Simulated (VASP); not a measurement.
# LiP3 in VASP: further runs, part 2 of 2

VASP 6.6.1. Earlier steps stand in the parts before.

**4. Single point, PBE**

This run uses another cell than the first one, of 17.63 Å³/atom.

Contents of INCAR:

```
PREC = Accurate ; ENCUT = 520
EDIFF = 1E-6 ; ISMEAR = 0
SIGMA = 0.1 ; LREAL = Auto
LASPH = T ; NELM = 80
ALGO = Fast ; ISIF = 2
LWAVE = F ; LCHARG = F
GGA = PE ; NBANDS = 50
```

Contents of KPOINTS:

```
regular mesh
0
Gamma
  6 6 8
```

Contents of POSCAR:

```
LiP3
1.0
    7.8946976197      0.0000000000      0.0000000000
   -3.9473488098      6.8370086939      0.0000000000
    0.0000000000      0.0000000000      5.2255677979
Li P
4 12
Direct
    0.0000000000      0.0000000000      0.2500000000
    0.3333333333      0.6666666667      0.2500000000
    0.0000000000      0.0000000000      0.7500000000
    0.6666666667      0.3333333333      0.7500000000
    0.1719087242      0.3438174483      0.9639792908
    0.6561825517      0.8280912758      0.9639792908
    0.1719087242      0.8280912758      0.9639792908
    0.3438174483      0.1719087242      0.0360207092
    0.8280912758      0.6561825517      0.0360207092
    0.8280912758      0.1719087242      0.0360207092
    0.3438174483      0.1719087242      0.4639792908
    0.8280912758      0.6561825517      0.4639792908
    0.8280912758      0.1719087242      0.4639792908
    0.1719087242      0.3438174483      0.5360207092
    0.6561825517      0.8280912758      0.5360207092
    0.1719087242      0.8280912758      0.5360207092
```

Potentials or basis: VASP PAW PBE potentials, release 64 (Li_sv, P).

Started as:

```
> cat potpaw_PBE.64/Li_sv/POTCAR potpaw_PBE.64/P/POTCAR > POTCAR
> mpirun -np 1 vasp_std > vasp.out
```

OUTCAR:

```text
PREC = Accurate
   ENCUT = 520
   EDIFF = 1E-6
   ISMEAR = 0
   LREAL = Auto
   LASPH = T
   NELM = 80
   ISIF = 2
   GGA = PE

 ion  position               nearest neighbor table
   1  0.000  0.000  0.250-   8 2.60  11 2.60   9 2.60  12 2.60  10 2.60  13 2.60
   2  0.333  0.667  0.250-   7 2.67  16 2.67  15 2.67   6 2.67   5 2.67  14 2.67
   3  0.000  0.000  0.750-   6 2.60  15 2.60  14 2.60   5 2.60   7 2.60  16 2.60
   4  0.667  0.333  0.750-  10 2.67  13 2.67  11 2.67   8 2.67  12 2.67   9 2.67
   5  0.172  0.344  0.964-  14 2.24   8 2.38  10 2.38   3 2.60   2 2.67
   6  0.656  0.828  0.964-  15 2.24   9 2.38  10 2.38   3 2.60   2 2.67
   7  0.172  0.828  0.964-  16 2.24   9 2.38   8 2.38   3 2.60   2 2.67
   8  0.344  0.172  0.036-  11 2.24   5 2.38   7 2.38   1 2.60   4 2.67
   9  0.828  0.656  0.036-  12 2.24   6 2.38   7 2.38   1 2.60   4 2.67
  10  0.828  0.172  0.036-  13 2.24   5 2.38   6 2.38   1 2.60   4 2.67
  11  0.344  0.172  0.464-   8 2.24  14 2.38  16 2.38   1 2.60   4 2.67
  12  0.828  0.656  0.464-   9 2.24  15 2.38  16 2.38   1 2.60   4 2.67
  13  0.828  0.172  0.464-  10 2.24  14 2.38  15 2.38   1 2.60   4 2.67
  14  0.172  0.344  0.536-   5 2.24  11 2.38  13 2.38   3 2.60   2 2.67
  15  0.656  0.828  0.536-   6 2.24  12 2.38  13 2.38   3 2.60   2 2.67
  16  0.172  0.828  0.536-   7 2.24  12 2.38  11 2.38   3 2.60   2 2.67

  LATTYP: Found a hexagonal cell.
 ALAT       =     7.8946976197
 C/A-ratio  =     0.6619085429

  Lattice vectors:

 A1 = (   7.8946976197,   0.0000000000,   0.0000000000)
 A2 = (  -3.9473488098,   6.8370086939,   0.0000000000)
 A3 = (   0.0000000000,   0.0000000000,   5.2255677979)

Analysis of symmetry for initial positions (statically):
=====================================================================
 Subroutine PRICEL returns:
 Original cell was already a primitive cell.

 Routine SETGRP: Setting up the symmetry group for a
 hexagonal supercell.

 Subroutine GETGRP returns: Found 24 space group operations
 (whereof 12 operations were pure point group operations)
 out of a pool of 24 trial point group operations.

The static configuration has the point symmetry D_3d.
 The point group associated with its full space group is D_6h.

Analysis of symmetry for dynamics (positions and initial velocities):
[... 170 lines left out ...]
   LRPA    =     F    only Hartree local field effects (RPA)
 non-spin polarized calculation
 RMM-DIIS sequential band-by-band and
 Gauss-broadening in eV      SIGMA  =   0.10
  energy-cutoff  :      520.00
  volume of cell :      282.06
 maximum number of plane-waves:      7635
 NGX is ok and might be reduce to    60

 number of electron      71.9999999 magnetization

 Free energy of the ion-electron system (eV)
  ---------------------------------------------------
  ext. energy  EPLUGINS =         0.00000000
  ---------------------------------------------------
  free energy    TOTEN  =       -74.22731381 eV

  energy without entropy =      -74.19790600  energy(sigma->0) =      -74.21260991

 E-fermi :   5.9929     XC(G=0):  -9.4482

 val. band max:        5.9855204037   @ k =   0.1667   0.0000   0.3750
 cond. band min:       6.0057538249   @ k =   0.0000   0.0000   0.3750
 fundamental gap:      0.0202334212
 Fermi energy:         5.9928904343

 k-point     1 :       0.0000    0.0000    0.0000
  band No.  band energies     occupation
      1     -41.1092      2.00000
      2     -41.0748      2.00000
      3     -40.6661      2.00000
      4     -40.6661      2.00000
      5      -9.2866      2.00000
      6      -8.2354      2.00000
[... 1213 lines left out ...]
     47       8.1201      0.00000
     48       8.7343      0.00000

 [... further k-points ...]

 [bands above 48 left out]

------------------------ aborting loop because EDIFF is reached ----------------------------------------

  FORCE on cell =-STRESS in cart. coord.  units (eV):
  Direction    XX          YY          ZZ          XY          YZ          ZX
  --------------------------------------------------------------------------------------
  -------------------------------------------------------------------------------------
  Total       -0.2964448     -0.2964448     -0.6602374     -0.0000000      0.0000000      0.0000000
  in kB       -1.6839115     -1.6839115     -3.7503828     -0.0000000      0.0000000      0.0000000
  external PRESSURE =      -2.3727353 kB  Pullay stress =       0.0000000 kB

 VOLUME and BASIS-vectors are now :
 -----------------------------------------------------------------------------
  energy-cutoff  :      520.00
  volume of cell :      282.06
      direct lattice vectors                 reciprocal lattice vectors
     7.894697620  0.000000000  0.000000000     0.126667296  0.073131397  0.000000000
    -3.947348810  6.837008694  0.000000000     0.000000000  0.146262795  0.000000000
     0.000000000  0.000000000  5.225567798     0.000000000  0.000000000  0.191366764

 POSITION                                       TOTAL-FORCE (eV/Angst)
 -----------------------------------------------------------------------------------
      0.00000      0.00000      1.30639        -0.000000      0.000000     -0.000000
     -0.00000      4.55801      1.30639        -0.000000      0.000000     -0.000000
      0.00000      0.00000      3.91918        -0.000000      0.000000     -0.000000
      3.94735      2.27900      3.91918        -0.000000      0.000000     -0.000000
      0.00000      2.35068      5.03734        -0.000000     -0.021104     -0.034902
      1.91160      5.66167      5.03734         0.018277      0.010552     -0.034902
[... 8 lines left out ...]
      1.91160      5.66167      2.80101         0.018277      0.010552      0.034902
     -1.91160      5.66167      2.80101        -0.018277      0.010552      0.034902
 -----------------------------------------------------------------------------------
    total drift:                                0.000000     -0.000000     -0.000000

  FREE ENERGIE OF THE ION-ELECTRON SYSTEM (eV)
  ---------------------------------------------------
  free  energy   TOTEN  =       -74.2273138132 eV

  energy  without entropy=      -74.1979060043  energy(sigma->0) =      -74.21260991
```

It took 47 min on 1 thread of Oxide Virtual Turin-like, shared host; peak memory 0.51 GiB.

Results:

```yaml
Free_energy: -74.2273 eV
Largest_force: 0.041 eV/Å
Band_gap_on_the_k_mesh: zero (bands 36 and 37 overlap by 1.19 eV)
```

Forces in eV/Å, atoms in the order of the input:
```
Li   0.000  0.000  0.000
Li   0.000  0.000  0.000
Li   0.000  0.000  0.000
Li   0.000  0.000  0.000
P    0.000 -0.021 -0.035
P    0.018  0.011 -0.035
P   -0.018  0.011 -0.035
P   -0.018 -0.011  0.035
P    0.000  0.021  0.035
P    0.018 -0.011  0.035
P   -0.018 -0.011 -0.035
P    0.000  0.021 -0.035
P    0.018 -0.011 -0.035
P    0.000 -0.021  0.035
P    0.018  0.011  0.035
P   -0.018  0.011  0.035
```

Caveat: the cutoff is under 1.25 times the usual one of these potentials, so pressure, stress and relaxed cells hold a basis-set (Pulay) error.

**5. Summary**

| cell | k mesh | gap on the mesh (eV) | largest force (eV/Å) |
| --- | --- | --- | --- |
| a = 5.989, b = 5.989, c = 4.551 Å, angles 90.0, 90.0, 120.0°, 16 atoms, atomic positions A | 3 × 3 × 4 | none | 0.56 |
| a = 7.939, b = 7.939, c = 5.193 Å, angles 90.0, 90.0, 120.0°, 16 atoms, atomic positions B | 3 × 3 × 4 | none | 0.03 |
| a = 7.895, b = 7.895, c = 5.226 Å, angles 90.0, 90.0, 120.0°, 16 atoms, atomic positions C | 6 × 6 × 8 | none | 0.04 |

Alike in all rows: task single point; level PBE; potentials or basis VASP PAW PBE potentials, release 64 (Li_sv, P); no spin polarisation; cutoff (eV) 520; smearing gaussian 0.1 eV.

Caveats: some runs use coarse meshes; the cutoff is under 1.25 times the usual one of these potentials, so pressure, stress and relaxed cells hold a basis-set (Pulay) error.

Absolute energies hang on the potentials; compare differences alone.

The gap in the log of VASP goes by the Fermi energy; the results here count the filled bands.